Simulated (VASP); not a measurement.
# CoO (Pm-3m) in VASP: a series of runs

Runs on CoO. Level: r2SCAN+U. Tasks: single point.

Everything below comes from runs of VASP 6.6.1. Logs are shortened: lines on timing, memory, paths and dates and some standing lists are left out, and cuts for length are marked.

### 1 The cell of the first run

It takes space group Pm-3m (No. 221, cubic). Conventional cell: a = 2.666 Å, b = 2.666 Å, c = 2.666 Å, α = 90.00°, β = 90.00°, γ = 90.00°. Within 3.1 Å of Co (site symmetry m-3m) lie 8 O at 2.31 Å and 6 Co at 2.67 Å. O (site symmetry m-3m) has 8 Co at 2.31 Å and 6 O at 2.67 Å within 3.1 Å.

### 2 Single point, r2SCAN+U

POSCAR

```
CoO
1.0
    2.6660702605      0.0000000000      0.0000000000
    0.0000000000      2.6660702605      0.0000000000
    0.0000000000      0.0000000000      2.6660702605
Co O
1 1
Direct
    0.0000000000      0.0000000000      0.0000000000
    0.5000000000      0.5000000000      0.5000000000
```

INCAR.step1

```
SYSTEM = CoO
ALGO = Normal ; EDIFF = 1E-5
ENCUT = 1480 ; GGA = PE
GGA_COMPAT = .False. ; ISMEAR = 0
LASPH = .True. ; LCHARG = .False.
LDAU = .True. ; LDAUJ = 0 0
LDAUL = 2 -1 ; LDAUTYPE = 2
LDAUU = 3.32 0 ; LMAXMIX = 4
LREAL = .False. ; LWAVE = .True.
NBANDS = 18 ; NELM = 200
PREC = Accurate ; SIGMA = 0.02
```

INCAR.step2

```
SYSTEM = CoO
ALGO = Normal ; EDIFF = 1E-6
ENCUT = 1480 ; GGA_COMPAT = .False.
ISIF = 2 ; ISMEAR = 0
ISTART = 1 ; LASPH = .True.
LCHARG = .False. ; LDAU = .True.
LDAUJ = 0 0 ; LDAUL = 2 -1
LDAUPRINT = 1 ; LDAUTYPE = 2
LDAUU = 3.32 0 ; LMAXMIX = 4
LMIXTAU = .True. ; LREAL = .False.
LWAVE = .False. ; METAGGA = R2SCAN
NBANDS = 18 ; NELM = 200
PREC = Accurate ; SIGMA = 0.02
```

KPOINTS

```
k-points
0
Gamma
  10 10 10
  0 0 0
```

Potentials or basis: VASP PAW PBE potentials, release 64 (Co_sv, O_h).

Started as:

```bash
$ cat potpaw_PBE.64/Co_sv/POTCAR potpaw_PBE.64/O_h/POTCAR > POTCAR
$ cp INCAR.step1 INCAR
$ mpirun -np 1 vasp_std > vasp.out
$ cp INCAR.step2 INCAR
$ mpirun -np 1 vasp_std > vasp.out
```

OUTCAR:

```text
SYSTEM = CoO
   EDIFF = 1E-6
   ENCUT = 1480
   ISIF = 2
   ISMEAR = 0
   ISTART = 1
   LASPH = .True.
   LREAL = .False.
   METAGGA = R2SCAN
   NELM = 200
   PREC = Accurate

 ion  position               nearest neighbor table
   1  0.000  0.000  0.000-
   2  0.500  0.500  0.500-

  LATTYP: Found a simple cubic cell.
 ALAT       =     2.6660702605

  Lattice vectors:

 A1 = (   2.6660702605,   0.0000000000,   0.0000000000)
 A2 = (   0.0000000000,   2.6660702605,   0.0000000000)
 A3 = (   0.0000000000,   0.0000000000,   2.6660702605)

Analysis of symmetry for initial positions (statically):
=====================================================================
 Subroutine PRICEL returns:
 Original cell was already a primitive cell.

 Routine SETGRP: Setting up the symmetry group for a
 simple cubic supercell.

 Subroutine GETGRP returns: Found 48 space group operations
 (whereof 48 operations were pure point group operations)
 out of a pool of 48 trial point group operations.

The static configuration has the point symmetry O_h .

Analysis of symmetry for dynamics (positions and initial velocities):
=====================================================================
 Subroutine PRICEL returns:
 Original cell was already a primitive cell.

 Routine SETGRP: Setting up the symmetry group for a
 simple cubic supercell.

 Subroutine GETGRP returns: Found 48 space group operations
 (whereof 48 operations were pure point group operations)
 out of a pool of 48 trial point group operations.

The dynamic configuration has the point symmetry O_h .

 Subroutine INISYM returns: Found 48 space group operations
 (whereof 48 operations are pure point group operations),
 and found     1 'primitive' translations

----------------------------------------------------------------------------------------

                                     Primitive cell

  volume of cell :      18.9502

  direct lattice vectors                    reciprocal lattice vectors
     2.666070261  0.000000000  0.000000000     0.375083888  0.000000000  0.000000000
     0.000000000  2.666070261  0.000000000     0.000000000  0.375083888  0.000000000
     0.000000000  0.000000000  2.666070261     0.000000000  0.000000000  0.375083888

  length of vectors
     2.666070261  2.666070261  2.666070261     0.375083888  0.375083888  0.375083888

  position of ions in fractional coordinates (direct lattice)
     0.000000000  0.000000000  0.000000000
     0.500000000  0.500000000  0.500000000

  ion indices of the primitive-cell ions
   primitive index   ion index
                 1           1
                 2           2

----------------------------------------------------------------------------------------

 KPOINTS: k-points

Automatic generation of k-mesh.
 Grid dimensions read from file:
 generate k-points for:   10   10   10

 Generating k-lattice:

  Cartesian coordinates                     Fractional coordinates (reciprocal lattice)
     0.037508389  0.000000000  0.000000000     0.100000000  0.000000000  0.000000000
     0.000000000  0.037508389  0.000000000     0.000000000  0.100000000  0.000000000
     0.000000000  0.000000000  0.037508389     0.000000000  0.000000000  0.100000000

  Length of vectors
     0.037508389  0.037508389  0.037508389

  Shift w.r.t. Gamma in fractional coordinates (k-lattice)
     0.000000000  0.000000000  0.000000000

 Subroutine IBZKPT returns following result:
 ===========================================

 Found     56 irreducible k-points:

 Following reciprocal coordinates:
            Coordinates               Weight
  0.000000  0.000000  0.000000      1.000000
  0.100000  0.000000  0.000000      6.000000
  0.200000  0.000000  0.000000      6.000000
  0.300000  0.000000  0.000000      6.000000
  0.400000  0.000000  0.000000      6.000000
  0.500000  0.000000  0.000000      3.000000
[... 16 lines left out ...]
  0.200000  0.100000  0.100000     24.000000
  0.300000  0.100000  0.100000     24.000000
 [... further k-points ...]
   k-points           NKPTS =     56   k-points in BZ     NKDIM =     56   number of bands    NBANDS=     18
   number of dos      NEDOS =    301   number of ions     NIONS =      2
   total plane-waves  NPLWV =  46656
   dimension x,y,z NGX =    36 NGY =   36 NGZ =   36
   dimension x,y,z NGXF=    72 NGYF=   72 NGZF=   72
   ions per type =               1   1
   NGX,Y,Z   is equivalent  to a cutoff of  22.45, 22.45, 22.45 a.u.
   NGXF,Y,Z  is equivalent  to a cutoff of  44.90, 44.90, 44.90 a.u.
 SYSTEM =  CoO
   PREC   = accura    normal or accurate (medium, high low for compatibility)
   ISTART =      1    job   : 0-new  1-cont  2-samecut
   ICHARG =      0    charge: 1-file 2-atom 10-const
   ISPIN  =      1    spin polarized calculation?
   LNONCOLLINEAR =      F non collinear calculations
   LSORBIT =      F    spin-orbit coupling
   LASPH  =      T    aspherical Exc in radial PAW
   ENCUT  = 1480.0 eV 108.78 Ry   10.43 a.u.   8.36  8.36  8.36*2*pi/ulx,y,z
   NELM   =    200;   NELMIN=  2; NELMDL=  0     # of ELM steps
   EDIFF  = 0.1E-05   stopping-criterion for ELM
   LREAL  =      F    real-space projection
   EDIFFG = 0.1E-04   stopping-criterion for IOM
   NSW    =      0    number of steps for IOM
   IBRION =     -1    ionic relax: 0-MD 1-quasi-New 2-CG
   NFREE  =      0    steps in history (QN), initial steepest desc. (CG)
   ISIF   =      2    stress and relaxation
   ISYM   =      2    0-nonsym 1-usesym 2-fastsym
   POTIM  = 0.5000    time-step for ionic-motion
   TEBEG  =    0.0;   TEEND  =   0.0 temperature during run
   PSTRESS=    0.0 pullay stress
   NELECT =      23.0000    total number of electrons
   NUPDOWN=      -1.0000    fix difference up-down
   EMIN   =  10.00;   EMAX   =-10.00  energy-range for DOS
   EFERMI =   0.00;   METHOD = LEGACY
   ISMEAR =     0;   SIGMA  =   0.02  broadening in eV -4-tet -1-fermi 0-gaus
   EFERMI_NEDOS =   21; number of points for ismear=-14 and -15
   IALGO  =     38    algorithm
   IMIX   =      4    mixing-type and parameters
     AMIX     =   0.40;   BMIX     =  1.00
     AMIX_MAG =   1.60;   BMIX_MAG =  1.00
  volume/ion in A,a.u.               =       9.48        63.94
  Fermi-wavevector in a.u.,A,eV,Ry     =   1.746275  3.299980 41.490623  3.049475
  Thomas-Fermi vector in A             =   2.817800
   LORBIT       =      0    0 simple, 1 ext, 2 COOP (PROOUT), +10 PAW based schemes
 LDA+U is selected, type is set to LDAUTYPE =  2
   angular momentum for each species LDAUL =     2   -1
   U (eV)           for each species LDAUU =   3.3  0.0
   J (eV)           for each species LDAUJ =   0.0  0.0
   METAGGA = R2SCAN    functional components
   LHFCALC =     F    Hartree Fock is set to
   AEXX    =    0.0000 exact exchange contribution
   IVDW    =     0    specifies the selected vdW correction
   LEPSILON=     F    determine dielectric tensor
   LRPA    =     F    only Hartree local field effects (RPA)
 non-spin polarized calculation
 Gauss-broadening in eV      SIGMA  =   0.02
  energy-cutoff  :     1480.00
  volume of cell :       18.95
 maximum number of plane-waves:      2477
 NGX is ok and might be reduce to    36

atom =   1  type =  1  l = 2

 onsite density matrix

spin component  1

  0.5541  0.0000 -0.0000  0.0000  0.0000
  0.0000  0.5541  0.0000  0.0000 -0.0000
 -0.0000  0.0000  0.8967  0.0000  0.0000
  0.0000  0.0000  0.0000  0.5541 -0.0000
  0.0000 -0.0000  0.0000 -0.0000  0.8967

spin component  2

  0.5541  0.0000 -0.0000  0.0000  0.0000
  0.0000  0.5541  0.0000  0.0000 -0.0000
 -0.0000  0.0000  0.8967  0.0000  0.0000
  0.0000  0.0000  0.0000  0.5541 -0.0000
  0.0000 -0.0000  0.0000 -0.0000  0.8967

 occupancies and eigenvectors

  o =  0.5541  v =  1.0000  0.0000  0.0000  0.0000  0.0000  0.0000  0.0000  0.0000  0.0000  0.0000      0.0000  0.0000  0.0000  0.0000  0.0000  0.0000  0.0000  0.0000  0.0000  0.0000
  o =  0.5541  v =  0.0000  0.0000  0.0000  0.0000  0.0000  1.0000  0.0000  0.0000  0.0000  0.0000      0.0000  0.0000  0.0000  0.0000  0.0000  0.0000  0.0000  0.0000  0.0000  0.0000
  o =  0.5541  v =  0.0000  0.2388  0.0000 -0.9711  0.0000  0.0000  0.0000  0.0000  0.0000  0.0000      0.0000  0.0000  0.0000  0.0000  0.0000  0.0000  0.0000  0.0000  0.0000  0.0000
  o =  0.5541  v =  0.0000  0.0000  0.0000  0.0000  0.0000  0.0000  0.2388  0.0000 -0.9711  0.0000      0.0000  0.0000  0.0000  0.0000  0.0000  0.0000  0.0000  0.0000  0.0000  0.0000
  o =  0.5541  v =  0.0000 -0.9711  0.0000 -0.2388 -0.0000  0.0000  0.0000  0.0000  0.0000  0.0000      0.0000  0.0000  0.0000  0.0000  0.0000  0.0000  0.0000  0.0000  0.0000  0.0000
  o =  0.5541  v =  0.0000  0.0000  0.0000  0.0000  0.0000  0.0000 -0.9711  0.0000 -0.2388 -0.0000      0.0000  0.0000  0.0000  0.0000  0.0000  0.0000  0.0000  0.0000  0.0000  0.0000
  o =  0.8967  v =  0.0000  0.0000  0.0000  0.0000  0.0000  0.0000  0.0000  0.9991  0.0000 -0.0426      0.0000  0.0000  0.0000  0.0000  0.0000  0.0000  0.0000  0.0000  0.0000  0.0000
  o =  0.8967  v =  0.0000  0.0000  0.9991  0.0000 -0.0426  0.0000  0.0000  0.0000  0.0000  0.0000      0.0000  0.0000  0.0000  0.0000  0.0000  0.0000  0.0000  0.0000  0.0000  0.0000
  o =  0.8967  v =  0.0000  0.0000  0.0000  0.0000  0.0000  0.0000 -0.0000  0.0426 -0.0000  0.9991      0.0000  0.0000  0.0000  0.0000  0.0000  0.0000  0.0000  0.0000  0.0000  0.0000
  o =  0.8967  v =  0.0000 -0.0000  0.0426 -0.0000  0.9991  0.0000  0.0000  0.0000  0.0000  0.0000      0.0000  0.0000  0.0000  0.0000  0.0000  0.0000  0.0000  0.0000  0.0000  0.0000

 number of electron      22.9999994 magnetization

 Free energy of the ion-electron system (eV)
  ---------------------------------------------------
  ext. energy  EPLUGINS =         0.00000000
  ---------------------------------------------------
  free energy    TOTEN  =       -15.52771941 eV

  energy without entropy =      -15.52661438  energy(sigma->0) =      -15.52716690

 E-fermi :   8.8817     XC(G=0): -13.6401

 val. band max:        8.8787999931   @ k =   0.1000   0.1000   0.0000
 cond. band min:       8.8848992629   @ k =   0.3000   0.0000   0.0000
 fundamental gap:      0.0060992698
 Fermi energy:         8.8817223361

 k-point     1 :       0.0000    0.0000    0.0000
  band No.  band energies     occupation
      1     -88.8750      2.00000
      2     -50.7722      2.00000
      3     -50.7722      2.00000
      4     -50.7722      2.00000
      5     -12.1396      2.00000
      6       5.3491      2.00000
[... 481 lines left out ...]
      5     -11.3670      2.00000
      6       2.2824      2.00000
[... 10 lines left out ...]
     17      27.6397      0.00000
     18      28.2694      0.00000

 [... further k-points ...]

------------------------ aborting loop because EDIFF is reached ----------------------------------------

  FORCE on cell =-STRESS in cart. coord.  units (eV):
  Direction    XX          YY          ZZ          XY          YZ          ZX
  --------------------------------------------------------------------------------------
  -------------------------------------------------------------------------------------
  Total       -3.2328037     -3.2328037     -3.2328037     -0.0000000      0.0000000     -0.0000000
  in kB     -273.3223531   -273.3223531   -273.3223531     -0.0000000      0.0000000     -0.0000000
  external PRESSURE =    -273.3223531 kB  Pullay stress =       0.0000000 kB

 VOLUME and BASIS-vectors are now :
 -----------------------------------------------------------------------------
  energy-cutoff  :     1480.00
  volume of cell :       18.95
      direct lattice vectors                 reciprocal lattice vectors
     2.666070261  0.000000000  0.000000000     0.375083888  0.000000000  0.000000000
     0.000000000  2.666070261  0.000000000     0.000000000  0.375083888  0.000000000
     0.000000000  0.000000000  2.666070261     0.000000000  0.000000000  0.375083888

 POSITION                                       TOTAL-FORCE (eV/Angst)
 -----------------------------------------------------------------------------------
      0.00000      0.00000      0.00000         0.000000      0.000000      0.000000
      1.33304      1.33304      1.33304         0.000000      0.000000      0.000000
 -----------------------------------------------------------------------------------
    total drift:                                0.000000      0.000000      0.000000

  FREE ENERGIE OF THE ION-ELECTRON SYSTEM (eV)
  ---------------------------------------------------
  free  energy   TOTEN  =       -15.5277194108 eV

  energy  without entropy=      -15.5266143842  energy(sigma->0) =      -15.52716690
```

Wall time 7.5 min (1 thread of AMD EPYC 7R43 (Zen 3), shared host); peak memory 0.23 GiB.

Results:

```
Free energy            : -15.5277 eV
Pressure               : -27.3 GPa
Band gap on the k mesh : zero (an odd number of electrons rules out a gap without spin polarisation)
```

Eigenvalues of the final occupation matrices:
```csv
site,spin,trace,eigenvalues
site 1 d,1,3.46,0.55 0.55 0.55 0.90 0.90
site 1 d,2,3.46,0.55 0.55 0.55 0.90 0.90
```

Caveat: the cell stands under tension; the PAW data sets were made with another functional, which shifts forces and pressure a little; an odd number of electrons without spin polarisation forces a metal; a magnetic or distorted state may lie lower; the run has no spin polarisation; U without spin polarisation on a metal has little footing. Spin polarisation is off, so any magnetic state and its effect on volume and gap are missing.

### 3 Single point, r2SCAN+U

This run uses another cell than the first one, of 7.29 Å³/atom.

POSCAR

```
CoO
1.0
    2.4428144089      0.0000000000      0.0000000000
    0.0000000000      2.4428144089      0.0000000000
    0.0000000000      0.0000000000      2.4428144089
Co O
1 1
Direct
    0.0000000000      0.0000000000      0.0000000000
    0.5000000000      0.5000000000      0.5000000000
```

INCAR.step1

```
ALGO = Normal ; EDIFF = 1E-5
ENCUT = 1480 ; GGA = PE
GGA_COMPAT = F ; ISMEAR = 0
LASPH = T ; LCHARG = F
LDAU = T ; LDAUJ = 0 0
LDAUL = 2 -1 ; LDAUTYPE = 2
LDAUU = 3.32 0 ; LMAXMIX = 4
LREAL = F ; LWAVE = T
NBANDS = 18 ; NELM = 200
PREC = Accurate ; SIGMA = 0.02
```

INCAR.step2

```
ALGO = Normal ; EDIFF = 1E-6
ENCUT = 1480 ; GGA_COMPAT = F
ISIF = 2 ; ISMEAR = 0
ISTART = 1 ; LASPH = T
LCHARG = F ; LDAU = T
LDAUJ = 0 0 ; LDAUL = 2 -1
LDAUPRINT = 1 ; LDAUTYPE = 2
LDAUU = 3.32 0 ; LMAXMIX = 4
LMIXTAU = T ; LREAL = F
LWAVE = F ; METAGGA = R2SCAN
NBANDS = 18 ; NELM = 200
PREC = Accurate ; SIGMA = 0.02
```

KPOINTS

```
k-points
0
Gamma
  10 10 10
```

Potentials or basis: VASP PAW PBE potentials, release 64 (Co_sv, O_h).

Started as:

```bash
$ cat potpaw_PBE.64/Co_sv/POTCAR potpaw_PBE.64/O_h/POTCAR > POTCAR
$ cp INCAR.step1 INCAR
$ mpirun -np 1 vasp_std > vasp.out
$ cp INCAR.step2 INCAR
$ mpirun -np 1 vasp_std > vasp.out
```

Run time: 4.4 min. Hardware: 1 thread of AMD EPYC 7R43 (Zen 3), shared host; peak memory 0.2 GiB.

Results (log left out):

| Property | Result |
| --- | --- |
| Free energy | -15.6421 eV |
| Pressure | 33.1 GPa |
| Band gap on the k mesh | zero (an odd number of electrons rules out a gap without spin polarisation) |

Levels at points of the mesh, in eV from the Fermi level:
```tsv
k point	band 8	band 9	band 10	band 11	band 12	band 13	band 14	band 15
(0.00, 0.00, 0.00)	-3.98	-3.98	-3.98	-0.16	-0.16	-0.16	3.38	17.77
(0.50, 0.00, 0.00)	-5.05	-4.17	-0.88	-0.02	1.35	1.35	8.91	11.45
(0.50, 0.50, 0.00)	-3.95	-2.87	-1.12	-1.12	-1.08	-0.64	8.38	14.53
(0.50, 0.50, 0.50)	-9.01	-0.59	-0.59	1.79	1.79	1.79	8.60	8.60
```

Eigenvalues of the final occupation matrices:
| site | spin | trace | eigenvalues |
| --- | --- | --- | --- |
| site 1 d | 1 | 3.51 | 0.58 0.58 0.58 0.89 0.89 |
| site 1 d | 2 | 3.51 | 0.58 0.58 0.58 0.89 0.89 |

Caveat: the cell stands under pressure; the PAW data sets were made with another functional, which shifts forces and pressure a little; an odd number of electrons without spin polarisation forces a metal; a magnetic or distorted state may lie lower; the run has no spin polarisation; U without spin polarisation on a metal has little footing. Spin polarisation is off, so any magnetic state and its effect on volume and gap are missing.

(Part 1 of 2 ends here.)
